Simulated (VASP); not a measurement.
Write the native input for VASP 6.6.1 that does the following.

```
Task                   : single point
Functional             : PBE
Potentials or basis    : VASP PAW PBE potentials, release 64 (Ta_pv)
Cutoff                 : 500 eV
k mesh                 : 12 × 12 × 12
Occupations            : fermi-dirac, width 0.05 eV
Spin                   : collinear spin
Starting moments       : [0.75] μB
Fixed moment           : 0.75 μB
Dipole correction      : no
Further INCAR settings : ALGO = Normal; EDIFF = 1e-06; NBANDS = 16
```

The structure of Ta lies in POSCAR:

```
Ta
1.0
   -1.6512800000      1.6512800000      1.6512800000
    1.6512800000     -1.6512800000      1.6512800000
    1.6512800000      1.6512800000     -1.6512800000
Ta
1
Direct
    0.0000000000      0.0000000000      0.0000000000
```

One way to write it, as run:

INCAR

```
SYSTEM = Ta
PREC = Accurate
ENCUT = 500
EDIFF = 1E-6
ISMEAR = -1
SIGMA = 0.05
LREAL = .FALSE.
LASPH = .TRUE.
NELM = 200
ALGO = Normal
ISIF = 2
LWAVE = .FALSE.
LCHARG = .FALSE.
ISPIN = 2
MAGMOM = 0.75
LORBIT = 11
NUPDOWN = 0.75
LMAXMIX = 4
GGA = PE
NBANDS = 16
GGA_COMPAT = .FALSE.
```

KPOINTS

```
regular mesh
0
G
  12 12 12
  0 0 0
```

Potentials or basis: VASP PAW PBE potentials, release 64 (Ta_pv).

The run is started by

```console
$ cat potpaw_PBE.64/Ta_pv/POTCAR > POTCAR
$ mpirun -np 1 vasp_std > vasp.out
```

It gave:

```yaml
Pressure: 5.8 GPa
Net_moment: 0.75 μB per cell
Site_moments: Ta +0.49 μB
Valence_electrons_inside_the_program's_atomic_spheres: Ta 8.94
```

Caveat: the cell stands under pressure; the total moment is fixed, so each spin has its own Fermi level and the state may be an excited one.

Wall time 29 s on 1 thread of Intel Xeon 8481C, with other jobs on the host, peak memory 0.17 GiB.
